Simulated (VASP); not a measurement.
**Al2Cu: single point with PBEsol**

The system is Al2Cu.

```
CELL_PARAMETERS angstrom
6.02949 0.67908 -0.36096
0.69494 4.62963 -0.48537
-0.22820 -0.40121 4.71678
ATOMIC_POSITIONS crystal
Al 0.42851 0.57815 0.60326
Al 0.18862 0.14874 0.53908
Al 0.64647 0.05093 0.75066
Al 0.53079 0.80797 0.17151
Al 0.97065 0.67596 0.39167
Al 0.08634 0.91893 0.97083
Cu 0.30856 0.36344 0.07117
Cu 0.85854 0.48627 0.84428
Cu 0.75858 0.24063 0.29806
```

```json
{"Program": "VASP 6.6.1", "Task": "single point", "Functional": "PBEsol", "Potentials or basis": "VASP PAW PBE potentials, release 64 (Al, Cu)", "Cutoff": "520 eV", "k mesh": "4 × 5 × 5", "Occupations": "gaussian, width 0.1 eV", "Spin": "no spin polarisation"}
```

```
Pressure               : 0.3 GPa
Largest force          : 0.016 eV/Å
Band gap on the k mesh : zero (an odd number of electrons rules out a gap without spin polarisation)
```

Forces in eV/Å, atoms in the order of the input:
```
Al   0.001  0.008  0.010
Al  -0.001 -0.007 -0.010
Al   0.007 -0.013 -0.006
Al   0.008  0.002  0.009
Al  -0.007  0.013  0.006
Al  -0.008 -0.001 -0.009
Cu   0.000 -0.001  0.000
Cu   0.002  0.000  0.001
Cu  -0.002  0.000 -0.001
```

Stress tensor (GPa, compression positive):
```
 0.25 -0.13  0.00
-0.13  0.31  0.03
 0.00  0.03  0.46
```

Levels at points of the mesh, in eV from the Fermi level:
```tsv
k point	band 23	band 24	band 25	band 26	band 27	band 28	band 29	band 30
(0.00, 0.00, 0.00)	-1.46	-1.44	-0.41	0.03	0.34	0.35	1.65	2.03
(0.50, 0.00, 0.00)	-1.36	-1.19	-1.04	-0.55	-0.24	0.36	0.82	1.69
```

Wall time 2.5 min on 1 thread of AMD EPYC 9R45 96-Core Processor (Zen 5) (shared host), peak memory 0.31 GiB.

Caveat: the PAW data sets were made with another functional, which shifts forces and pressure a little.
